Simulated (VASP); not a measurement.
# SnGeP6 (P3m1) in VASP: notebook, part 2 of 2

VASP 6.6.1. Earlier steps stand in the parts before.

## 3. Single point, PBE

This run uses another cell than the first one, of 35.34 Å³/atom.

File INCAR:

```
PREC = Accurate
ENCUT = 500
EDIFF = 1E-6
ISMEAR = 0
SIGMA = 0.2
LREAL = F
LASPH = T
NELM = 120
ALGO = Normal
ISIF = 2
LWAVE = F
LCHARG = F
GGA = PE
NBANDS = 39
GGA_COMPAT = F
```

File KPOINTS:

```
regular mesh
0
Gamma
  3 3 3
```

File POSCAR:

```
SnGeP6
1.0
    7.4146428093      0.0000000000      0.0000000000
   -3.7073214047      6.4212690329      0.0000000000
    0.0000000000      0.0000000000      5.9372820179
Sn Ge P
1 1 6
Direct
    0.3333333333      0.6666666667      0.3522046728
    0.3333333333      0.6666666667      0.8752403619
    0.7109348076      0.7097804672      0.0868848175
    0.2902195328      1.0011543404      0.0868848175
   -0.0011543404      0.2890651924      0.0868848175
    0.2902195328      0.2890651924      0.0868848175
   -0.0011543404      0.7097804672      0.0868848175
    0.7109348076      1.0011543404      0.0868848175
```

Potentials or basis: VASP PAW PBE potentials, release 64 (Sn_d, Ge_d, P).

On the command line:

```bash
$ cat potpaw_PBE.64/Sn_d/POTCAR potpaw_PBE.64/Ge_d/POTCAR potpaw_PBE.64/P/POTCAR > POTCAR
$ mpirun -np 1 vasp_std > vasp.out
```

OUTCAR:

```text
PREC = Accurate
   ENCUT = 500
   EDIFF = 1E-6
   ISMEAR = 0
   LREAL = F
   LASPH = T
   NELM = 120
   ISIF = 2
   GGA = PE

 ion  position               nearest neighbor table
   1  0.333  0.667  0.352-   2 2.83   7 3.09   4 3.09   8 3.09   5 3.09   3 3.09   6 3.09   2 3.11

   2  0.333  0.667  0.875-   1 2.83   7 2.94   4 2.94   8 2.94   5 2.94   3 2.94   6 2.94   1 3.11

   3  0.711  0.710  0.087-   7 2.13   8 2.16   2 2.94   1 3.09
   4  0.290  0.001  0.087-   6 2.13   7 2.16   2 2.94   1 3.09
   5  0.999  0.289  0.087-   8 2.13   6 2.16   2 2.94   1 3.09
   6  0.290  0.289  0.087-   4 2.13   5 2.16   2 2.94   1 3.09
[... 489 lines left out ...]
  Total        0.8502968      0.8502968      0.1465020     -0.0000000      0.0000000      0.0000000
  in kB        4.8192823      4.8192823      0.8303386     -0.0000000      0.0000000      0.0000000
  external PRESSURE =       3.4896344 kB  Pullay stress =       0.0000000 kB

 VOLUME and BASIS-vectors are now :
 -----------------------------------------------------------------------------
  energy-cutoff  :      500.00
  volume of cell :      282.68
      direct lattice vectors                 reciprocal lattice vectors
     7.414642809  0.000000000  0.000000000     0.134868263  0.077866228  0.000000000
    -3.707321405  6.421269033  0.000000000     0.000000000  0.155732456  0.000000000
     0.000000000  0.000000000  5.937282018     0.000000000  0.000000000  0.168427236

 POSITION                                       TOTAL-FORCE (eV/Angst)
 -----------------------------------------------------------------------------------
     -0.00000      4.28085      2.09114        -0.000000     -0.000000      0.064454
     -0.00000      4.28085      5.19655        -0.000000      0.000000     -0.034975
      2.63994      4.55769      0.51586         0.024048      0.099144     -0.004913
      2.14759      0.00741      0.51586        -0.097885     -0.028746     -0.004913
      6.33443      1.85617      0.51586         0.073837     -0.070398     -0.004913
      1.08022      1.85617      0.51586        -0.073837     -0.070398     -0.004913
      4.77470      4.55769      0.51586        -0.024048      0.099144     -0.004913
      5.26705      0.00741      0.51586         0.097885     -0.028746     -0.004913
 -----------------------------------------------------------------------------------
    total drift:                                0.000001     -0.000000     -0.000298

  FREE ENERGIE OF THE ION-ELECTRON SYSTEM (eV)
  ---------------------------------------------------
  free  energy   TOTEN  =       -36.3159294722 eV

  energy  without entropy=      -36.1797757500  energy(sigma->0) =      -36.24785261
```

stdout:

```text
POSCAR found type information on POSCAR SnGeP
 POSCAR found :  3 types and       8 ions
 scaLAPACK will be used
 LDA part: xc-table for (Slater+PW92), standard interpolation
 POSCAR, INCAR and KPOINTS ok, starting setup
 FFT: planning ... GRIDC
 FFT: planning ... GRID_SOFT
 FFT: planning ... GRID
 WAVECAR not read
 entering main loop
```

Run time: 2.1 min. Hardware: 1 thread of Intel Xeon (Emerald Rapids), shared host; peak memory 0.37 GiB.

Results:

```yaml
Free_energy: -36.3159 eV
Pressure: 0.3 GPa
Largest_force: 0.102 eV/Å
Band_gap_on_the_k_mesh: zero (bands 29 and 30 overlap by 1.07 eV)
```

Forces in eV/Å, atoms in the order of the input:
```
Sn   0.000  0.000  0.064
Ge   0.000  0.000 -0.035
P    0.024  0.099 -0.005
P   -0.098 -0.029 -0.005
P    0.074 -0.070 -0.005
P   -0.074 -0.070 -0.005
P   -0.024  0.099 -0.005
P    0.098 -0.029 -0.005
```

Stress tensor (GPa, compression positive):
```
0.48 0.00 0.00
0.00 0.48 0.00
0.00 0.00 0.08
```

Caveat: spin-orbit coupling is left out, which moves the levels of the heavy elements.

## 4. Single point, PBE

This run uses another cell than the first one, of 21.93 Å³/atom.

File INCAR:

```
PREC = Accurate ; ENCUT = 500
EDIFF = 1E-6 ; ISMEAR = 0
SIGMA = 0.2 ; LREAL = F
LASPH = T ; NELM = 120
ALGO = Normal ; ISIF = 2
LWAVE = F ; LCHARG = F
GGA = PE ; NBANDS = 39
GGA_COMPAT = F
```

File KPOINTS:

```
regular mesh
0
Gamma
  5 5 1
```

File POSCAR:

```
SnGeP6
1.0
    3.6213724121      0.0000000000      0.0000000000
   -1.8106862061      3.1362005055      0.0000000000
    0.0000000000      0.0000000000     15.4498201740
Sn Ge P
1 1 6
Direct
    0.0000000000      0.0000000000      0.0965420838
    0.0000000000      0.0000000000      0.2707315011
    0.0000000000      0.0000000000      0.5380776678
    0.6666666667      0.3333333333      0.6092023593
    0.3333333333      0.6666666667      0.7314248867
    0.0000000000      0.0000000000      0.8024664660
    0.3333333333      0.6666666667      0.3407686433
    0.3333333333      0.6666666667      0.0107863919
```

On the command line:

```bash
$ cat potpaw_PBE.64/Sn_d/POTCAR potpaw_PBE.64/Ge_d/POTCAR potpaw_PBE.64/P/POTCAR > POTCAR
$ mpirun -np 1 vasp_std > vasp.out
```

Run time: 83 s. Hardware: 1 thread of Intel Xeon 8481C, shared host; peak memory 0.29 GiB.

It converged, with:

- Free energy: -39.6268 eV
- Pressure: -0.3 GPa
- Largest force: 0.058 eV/Å
- Band gap on the k mesh: 0.40 eV (least direct gap 0.42 eV)

Forces in eV/Å, atoms in the order of the input:
```
Sn   0.000  0.000 -0.041
Ge   0.000  0.000  0.032
P    0.000  0.000  0.042
P    0.000  0.000  0.004
P    0.000  0.000 -0.024
P    0.000  0.000 -0.011
P    0.000  0.000 -0.058
P    0.000  0.000  0.057
```

Stress tensor (GPa, compression positive):
```
-0.33  0.00  0.00
 0.00 -0.33  0.00
 0.00  0.00 -0.12
```

Levels at points of the mesh, in eV from the valence-band top:
| k point | band 26 | band 27 | band 28 | band 29 | band 30 | band 31 | band 32 | band 33 |
| --- | --- | --- | --- | --- | --- | --- | --- | --- |
| (0.00, 0.00, 0.00) | -0.34 | -0.04 | -0.04 | 0.00 | 0.42 | 0.86 | 0.86 | 1.59 |

Caveat: spin-orbit coupling is left out, which moves the levels of the heavy elements; this functional lacks dispersion, which binds layers or chains, so the pressure and a relaxed spacing across them are unreliable.

## 5. Summary

```csv
cell,k mesh,gap on the mesh (eV),pressure (GPa),largest force (eV/Å)
"a = 7.015, b = 7.015, c = 4.861 Å, angles 90.0, 90.0, 120.0°, 8 atoms, atomic positions A",3 × 3 × 3,0.12,0.1,0.07
"a = 7.415, b = 7.415, c = 5.937 Å, angles 90.0, 90.0, 120.0°, 8 atoms, atomic positions B",3 × 3 × 3,none,0.3,0.10
"a = 3.621, b = 3.621, c = 15.450 Å, angles 90.0, 90.0, 120.0°, 8 atoms, atomic positions C",5 × 5 × 1,0.40,-0.3,0.06
```

Alike in all rows: task single point; level PBE; potentials or basis VASP PAW PBE potentials, release 64 (Sn_d, Ge_d, P); no spin polarisation; cutoff (eV) 500; smearing gaussian 0.2 eV.

Caveats: some runs use coarse meshes; spin-orbit coupling is left out, which moves the levels of the heavy elements; this functional lacks dispersion, which binds layers or chains, so the pressure and a relaxed spacing across them are unreliable (at least some runs).

Total energies depend on the potentials used, so only differences within one code and one set of settings carry meaning.
